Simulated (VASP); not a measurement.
A run of VASP 6.6.1:

File POSCAR:

```
ZrCF
1.0
   -0.1453110000      2.7114260000      2.6216780000
    2.5292830000     -0.0864940000      2.5628610000
    2.6184570000      2.7417830000     -0.1756690000
C Zr F
1 1 1
Direct
    0.0074880000      0.9977130000      0.9937000000
    0.4911130000      0.5085390000      0.5029520000
    0.8338600000      0.5506440000      0.8011600000
```

INCAR.step1

```
SYSTEM = ZrCF
  PREC = Accurate
  ENCUT = 580
  ISMEAR = -1
  SIGMA = 0.1
  LREAL = .FALSE.
  LASPH = .TRUE.
  NELM = 120
  NBANDS = 18
  GGA = PE
  ALGO = Normal
  EDIFF = 1E-5
  LWAVE = .TRUE.
  LCHARG = .FALSE.
  GGA_COMPAT = .FALSE.
```

Contents of INCAR.step2:

```
SYSTEM = ZrCF
  PREC = Accurate
  ENCUT = 580
  EDIFF = 1E-6
  ISMEAR = -1
  SIGMA = 0.1
  LREAL = .FALSE.
  LASPH = .TRUE.
  NELM = 120
  ALGO = Normal
  ISIF = 2
  LWAVE = .FALSE.
  LCHARG = .TRUE.
  METAGGA = R2SCAN
  LMIXTAU = .TRUE.
  LELF = .TRUE.
  LVHAR = .TRUE.
  NBANDS = 18
  ISTART = 1
  GGA_COMPAT = .FALSE.
```

Contents of KPOINTS:

```
Automatic mesh
0
Gamma
  6 6 6
  0 0.5 0
```

Potentials or basis: VASP PAW PBE potentials, release 64 (C, Zr_sv, F).

Launch:

```sh
$ cat potpaw_PBE.64/C/POTCAR potpaw_PBE.64/Zr_sv/POTCAR potpaw_PBE.64/F/POTCAR > POTCAR
$ cp INCAR.step1 INCAR
$ mpirun -np 1 vasp_std > vasp.out
$ cp INCAR.step2 INCAR
$ mpirun -np 1 vasp_std > vasp.out
```

Hardware: 1 thread of Intel Xeon 8481C, on a shared host.

Question: Estimate the wall time of this run.

Answer: It took 5.5 min on 1 thread of Intel Xeon 8481C, with other jobs on the host, peak memory 0.24 GiB. Counts: k points 108.
